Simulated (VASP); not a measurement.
# PdClF: single point with r2SCAN

The system is PdClF.

```xyz
6
Lattice="3.6886 0.0000 0.0000 0.0000 3.6886 0.0000 0.0000 0.0000 6.4583" Properties=species:S:1:pos:R:3 pbc="T T T"
Pd    0.9221    0.9221    1.2671
Pd    2.7664    2.7664    5.1912
Cl    0.9221    0.9221    4.1540
Cl    2.7664    2.7664    2.3043
F     2.7664    0.9221    0.0000
F     0.9221    2.7664    0.0000
```

```
Program             : VASP 6.6.1
Task                : single point
Functional          : r2SCAN
Potentials or basis : VASP PAW PBE potentials, release 64 (Pd, Cl, F)
Cutoff              : 660 eV
k mesh              : 5 × 5 × 3
Occupations         : methfessel-paxton, width 0.2291 eV
Spin                : no spin polarisation
```

The pressure is 4.4 GPa and the largest force is 1.335 eV/Å. The band gap on the k mesh is zero (bands 24 and 25 overlap by 0.12 eV).

Forces in eV/Å, atoms in the order of the input:
```
Pd   0.000  0.000  1.335
Pd   0.000  0.000 -1.335
Cl   0.000  0.000  0.425
Cl   0.000  0.000 -0.425
F    0.000  0.000  0.000
F    0.000  0.000  0.000
```

Stress tensor (GPa, compression positive):
```
2.09 0.00 0.00
0.00 2.09 0.00
0.00 0.00 8.90
```

Levels at points of the mesh, in eV from the Fermi level:
```csv
k point,band 21,band 22,band 23,band 24,band 25,band 26,band 27,band 28
"(0.00, 0.00, 0.00)",-0.82,-0.28,-0.28,0.05,0.43,0.43,3.99,5.61
```

It took 2.9 min on 1 thread of Intel Xeon 8481C, with other jobs on the host, peak memory 0.26 GiB.

Caveat: the stress differs along the axes, from 2 to 9 GPa; the PAW data sets were made with another functional, which shifts forces and pressure a little.
